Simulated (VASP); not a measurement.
# Mn (P6_3/mmc) in VASP: further runs, part 2 of 2

VASP 6.6.1.

**4. Single point, LDA (volume scaled by 1.04)**

File INCAR:

```
PREC = Accurate
ENCUT = 520
EDIFF = 1E-6
ISMEAR = -1
SIGMA = 0.1
LREAL = False
LASPH = True
NELM = 80
ALGO = Normal
ISIF = 2
LWAVE = False
LCHARG = False
NBANDS = 20
```

File KPOINTS:

```
Automatic mesh
0
Gamma
  17 17 9
```

File POSCAR:

```
Mn
1.0
    2.4645897275      0.0000000000      0.0000000000
   -1.2322948637      2.1343973139      0.0000000000
    0.0000000000      0.0000000000      3.9742618772
Mn
2
Direct
    0.3333333333      0.6666666667      0.2500000000
    0.6666666667      0.3333333333      0.7500000000
```

Potentials or basis: VASP PAW LDA potentials, release 64 (Mn_pv).

Launch:

```bash
> cat potpaw_LDA.64/Mn_pv/POTCAR > POTCAR
> mpirun -np 1 vasp_std > vasp.out
```

OUTCAR:

```text
PREC = Accurate
   ENCUT = 520
   EDIFF = 1E-6
   ISMEAR = -1
   LREAL = False
   LASPH = True
   NELM = 80
   ISIF = 2

 ion  position               nearest neighbor table
   1  0.333  0.667  0.250-   2 2.44   2 2.44   2 2.44   2 2.44   2 2.44   2 2.44
   2  0.667  0.333  0.750-   1 2.44   1 2.44   1 2.44   1 2.44   1 2.44   1 2.44

  LATTYP: Found a hexagonal cell.
 ALAT       =     2.4645897275
 C/A-ratio  =     1.6125450142

  Lattice vectors:

 A1 = (   2.4645897275,   0.0000000000,   0.0000000000)
 A2 = (  -1.2322948637,   2.1343973139,   0.0000000000)
 A3 = (   0.0000000000,   0.0000000000,   3.9742618772)

Analysis of symmetry for initial positions (statically):
=====================================================================
 Subroutine PRICEL returns:
 Original cell was already a primitive cell.

 Routine SETGRP: Setting up the symmetry group for a
 hexagonal supercell.

 Subroutine GETGRP returns: Found 24 space group operations
 (whereof 12 operations were pure point group operations)
 out of a pool of 24 trial point group operations.

The static configuration has the point symmetry D_3d.
 The point group associated with its full space group is D_6h.

Analysis of symmetry for dynamics (positions and initial velocities):
=====================================================================
 Subroutine PRICEL returns:
 Original cell was already a primitive cell.

 Routine SETGRP: Setting up the symmetry group for a
 hexagonal supercell.

 Subroutine GETGRP returns: Found 24 space group operations
 (whereof 12 operations were pure point group operations)
 out of a pool of 24 trial point group operations.

The dynamic configuration has the point symmetry D_3d.
 The point group associated with its full space group is D_6h.

 Subroutine INISYM returns: Found 24 space group operations
[... 103 lines left out ...]
   ISIF   =      2    stress and relaxation
   ISYM   =      2    0-nonsym 1-usesym 2-fastsym
   POTIM  = 0.5000    time-step for ionic-motion
   TEBEG  =    0.0;   TEEND  =   0.0 temperature during run
   PSTRESS=    0.0 pullay stress
   NELECT =      26.0000    total number of electrons
   NUPDOWN=      -1.0000    fix difference up-down
   EMIN   =  10.00;   EMAX   =-10.00  energy-range for DOS
   EFERMI =   0.00;   METHOD = LEGACY
   ISMEAR =    -1;   SIGMA  =   0.10  broadening in eV -4-tet -1-fermi 0-gaus
   EFERMI_NEDOS =   21; number of points for ismear=-14 and -15
   IALGO  =     38    algorithm
   IMIX   =      4    mixing-type and parameters
     AMIX     =   0.40;   BMIX     =  1.00
     AMIX_MAG =   1.60;   BMIX_MAG =  1.00
  volume/ion in A,a.u.               =      10.45        70.54
  Fermi-wavevector in a.u.,A,eV,Ry     =   1.760518  3.326897 42.170222  3.099424
  Thomas-Fermi vector in A             =   2.829268
   LORBIT       =      0    0 simple, 1 ext, 2 COOP (PROOUT), +10 PAW based schemes
   GGA     = CA    functional components
   LHFCALC =     F    Hartree Fock is set to
   AEXX    =    0.0000 exact exchange contribution
   IVDW    =     0    specifies the selected vdW correction
   LEPSILON=     F    determine dielectric tensor
   LRPA    =     F    only Hartree local field effects (RPA)
 non-spin polarized calculation
  energy-cutoff  :      520.00
  volume of cell :       20.91
 maximum number of plane-waves:       580
   NGX =  9   NGY =  9   NGZ = 15

 number of electron      26.0000022 magnetization

 Free energy of the ion-electron system (eV)
  ---------------------------------------------------
  ext. energy  EPLUGINS =         0.00000000
  ---------------------------------------------------
  free energy    TOTEN  =       -20.31656517 eV

  energy without entropy =      -20.22547159  energy(sigma->0) =      -20.27101838

 E-fermi :  10.5655     XC(G=0): -14.5383

 val. band max:       10.5526100678   @ k =   0.1176  -0.0000   0.1111
 cond. band min:      10.5705897497   @ k =   0.1765   0.0588   0.1111
 fundamental gap:      0.0179796819
 Fermi energy:        10.5655118867

 k-point     1 :       0.0000    0.0000    0.0000
  band No.  band energies     occupation
      1     -37.3437      2.00000
      2     -36.6040      2.00000
      3     -36.6040      2.00000
      4     -36.4846      2.00000
      5     -36.4846      2.00000
      6     -36.4621      2.00000
[... 541 lines left out ...]
     19      20.5157      0.00000
     20      24.8873      0.00000

 [... further k-points ...]
[... 5 lines left out ...]
  --------------------------------------------------------------------------------------
  -------------------------------------------------------------------------------------
  Total       -1.4972534     -1.4972534     -1.5288847     -0.0000000      0.0000000     -0.0000000
  in kB     -114.7438711   -114.7438710   -117.1679800     -0.0000000      0.0000000     -0.0000000
  external PRESSURE =    -115.5519074 kB  Pullay stress =       0.0000000 kB

 VOLUME and BASIS-vectors are now :
 -----------------------------------------------------------------------------
  energy-cutoff  :      520.00
  volume of cell :       20.91
      direct lattice vectors                 reciprocal lattice vectors
     2.464589727  0.000000000  0.000000000     0.405747045  0.234258166  0.000000000
    -1.232294864  2.134397314  0.000000000     0.000000000  0.468516332  0.000000000
     0.000000000  0.000000000  3.974261877     0.000000000  0.000000000  0.251619051

 POSITION                                       TOTAL-FORCE (eV/Angst)
 -----------------------------------------------------------------------------------
     -0.00000      1.42293      0.99357         0.000000      0.000000      0.000000
      1.23229      0.71147      2.98070        -0.000000      0.000000      0.000000
 -----------------------------------------------------------------------------------
    total drift:                               -0.000000      0.000000     -0.000000

  FREE ENERGIE OF THE ION-ELECTRON SYSTEM (eV)
  ---------------------------------------------------
  free  energy   TOTEN  =       -20.3165651694 eV

  energy  without entropy=      -20.2254715902  energy(sigma->0) =      -20.27101838
```

OSZICAR:

```text
N       E                     dE             d eps       ncg     rms          rms(c)
DAV:   1     0.244426041047E+03    0.24443E+03   -0.15744E+04  6672   0.185E+03
DAV:   2    -0.142741945932E+02   -0.25870E+03   -0.25053E+03  6632   0.458E+02
DAV:   3    -0.237196952925E+02   -0.94455E+01   -0.93476E+01  7044   0.104E+02
DAV:   4    -0.238148133751E+02   -0.95118E-01   -0.95108E-01  7180   0.103E+01
DAV:   5    -0.238167073397E+02   -0.18940E-02   -0.18939E-02  7152   0.148E+00    0.196E+01
DAV:   6    -0.204810913150E+02    0.33356E+01   -0.16610E+01  6884   0.539E+01    0.301E+00
DAV:   7    -0.203458643761E+02    0.13523E+00   -0.68641E-01  6988   0.112E+01    0.988E-01
DAV:   8    -0.203207450325E+02    0.25119E-01   -0.61856E-03  7348   0.101E+00    0.395E-01
DAV:   9    -0.203165325125E+02    0.42125E-02   -0.22665E-03  7044   0.629E-01    0.356E-02
DAV:  10    -0.203165608255E+02   -0.28313E-04   -0.76209E-05  7016   0.936E-02    0.123E-02
DAV:  11    -0.203165651355E+02   -0.43100E-05   -0.10704E-06  5084   0.106E-02    0.259E-03
DAV:  12    -0.203165651694E+02   -0.33844E-07   -0.32663E-07  3488   0.740E-03
   1 F= -.20316565E+02 E0= -.20271018E+02  d E =-.910936E-01
```

stdout:

```text
POSCAR found type information on POSCAR Mn
 POSCAR found :  1 types and       2 ions
 scaLAPACK will be used
 LDA part: xc-table for (Slater(with rela. corr.)+CA(PZ))
 , standard interpolation
 POSCAR, INCAR and KPOINTS ok, starting setup
 FFT: planning ... GRIDC
 FFT: planning ... GRID_SOFT
 FFT: planning ... GRID
 WAVECAR not read
 entering main loop
```

Run time: 27 s. Hardware: 1 thread of AMD EPYC 9R45 (Zen 5), shared host; peak memory 0.13 GiB.

Results:

| Property | Result |
| --- | --- |
| Free energy | -20.3166 eV |
| Pressure | -11.6 GPa |
| Band gap on the k mesh | zero (band 13 reaches 11.57 eV, above the bottom of band 14 at 9.53 eV) |

Levels at points of the mesh, in eV from the Fermi level:
```tsv
k point	band 11	band 12	band 13	band 14	band 15	band 16
(0.00, 0.00, 0.00)	-0.99	-0.51	-0.51	0.02	0.02	0.91
```

Caveat: the run has no spin polarisation.

**5. Single point, LDA (volume scaled by 1.08)**

File INCAR:

```
PREC = Accurate ; ENCUT = 520
EDIFF = 1E-6 ; ISMEAR = -1
SIGMA = 0.1 ; LREAL = False
LASPH = True ; NELM = 80
ALGO = Normal ; ISIF = 2
LWAVE = False ; LCHARG = False
GGA = CA ; NBANDS = 20
```

KPOINTS is that of step 4.

File POSCAR:

```
Mn
1.0
    2.4957903780      0.0000000000      0.0000000000
   -1.2478951890      2.1614178699      0.0000000000
    0.0000000000      0.0000000000      4.0245743307
Mn
2
Direct
    0.3333333333      0.6666666667      0.2500000000
    0.6666666667      0.3333333333      0.7500000000
```

Launch:

```bash
> cat potpaw_LDA.64/Mn_pv/POTCAR > POTCAR
> mpirun -np 1 vasp_std > vasp.out
```

Run time: 31 s. Hardware: 1 thread of AMD EPYC 9R45 (Zen 5), shared host; peak memory 0.13 GiB.

The run converged. Its results:

* Free energy: -20.2342 eV
* Pressure: -21.2 GPa
* Band gap on the k mesh: zero (band 13 reaches 10.98 eV, above the bottom of band 14 at 9.05 eV)

Stress tensor (GPa, compression positive):
```
-21.08   0.00   0.00
  0.00 -21.08   0.00
  0.00   0.00 -21.44
```

Levels at points of the mesh, in eV from the Fermi level:
| k point | band 10 | band 11 | band 12 | band 13 | band 14 | band 15 | band 16 | band 17 |
| --- | --- | --- | --- | --- | --- | --- | --- | --- |
| (0.00, 0.00, 0.00) | -0.95 | -0.94 | -0.48 | -0.48 | 0.02 | 0.02 | 0.85 | 1.59 |

Caveat: the run has no spin polarisation. Spin polarisation is off, so any magnetic state and its effect on volume and gap are missing.

**6. The runs side by side**

```csv
cell,gap on the mesh (eV),pressure (GPa)
"a = 2.400, b = 2.400, c = 3.870 Å, angles 90.0, 90.0, 120.0°, 2 atoms",none,15.4
"a = 2.433, b = 2.433, c = 3.923 Å, angles 90.0, 90.0, 120.0°, 2 atoms",none,0.5
"a = 2.465, b = 2.465, c = 3.974 Å, angles 90.0, 90.0, 120.0°, 2 atoms",none,-11.6
"a = 2.496, b = 2.496, c = 4.025 Å, angles 90.0, 90.0, 120.0°, 2 atoms",none,-21.2
```

Alike in all rows: task single point; level LDA; potentials or basis VASP PAW LDA potentials, release 64 (Mn_pv); no spin polarisation; k mesh 17 × 17 × 9; cutoff (eV) 520; smearing fermi-dirac 0.1 eV.

Caveats: the run has no spin polarisation.

Total energies depend on the potentials used, so only differences within one code and one set of settings carry meaning.
